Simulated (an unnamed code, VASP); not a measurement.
# Zn2SbO4: VASP beside the unnamed code

```xyz
7
Lattice="-1.9745 1.9745 5.9888 1.9745 -1.9745 5.9888 1.9745 1.9745 -5.9888" Properties=species:S:1:pos:R:3 pbc="T T T"
Zn    0.0000    1.9745    2.9944
Zn    1.9745    0.0000    2.9944
Sb    0.0000    0.0000    5.9888
O     1.9745    0.0000    1.2179
O     0.0000    1.9745    1.2179
O     0.0000    1.9745    4.7708
O     1.9745    0.0000    4.7708
```

Alike in both runs: functional PBE; k mesh 5 × 5 × 5; occupations gaussian, width 0.2 eV; no spin polarisation.

The unnamed code relaxed the structure, and its values are those at the end. VASP's run is a single point on that final structure, the one shown.

```csv
,VASP,unnamed code
version,VASP 6.6.1,unnamed code
potentials or method,"VASP PAW PBE potentials, release 64 (Zn, Sb_d_GW, O)","scalar-relativistic, plane waves, PAW"
plane-wave cutoff (eV),700,420
valence electrons in the cell,63,63
```

```tsv
	VASP	unnamed code	unnamed code less VASP
gap on the k mesh at the Fermi level (eV)	none	none	-
pressure (GPa)	0.4	-0.1	-0.50
rms of the force components (eV/Å)	0.105	0.024	-0.0813
```

A gap of «none» marks a metal or a gap that the smearing closes. With one functional, cell and mesh, what is left measures potentials, basis and numerics.

The k mesh is coarse, so the values compare programs but aren't converged. Spin-orbit coupling is off throughout.

Cost of the runs:

|  | VASP | unnamed code |
| --- | --- | --- |
| wall time | not given | 121 s |
| run on | 1 core | 1 thread |
| processor | Intel Xeon Platinum 8259CL (Skylake/Cascade Lake) | Arm Neoverse N1 |
| launch command | `mpirun -np 1 vasp_std > vasp.out` | `dft run input.yaml --threads 1 --pin off --max-ram 2560MiB --backend cpu --events-out ev --progress --plain --runs-dir out` |

Each run was timed once on a host shared with other jobs, which can slow it. The unnamed code's time covers its whole relaxation, of 10 steps. The unnamed code was a development build. These times show the scale of the cost.
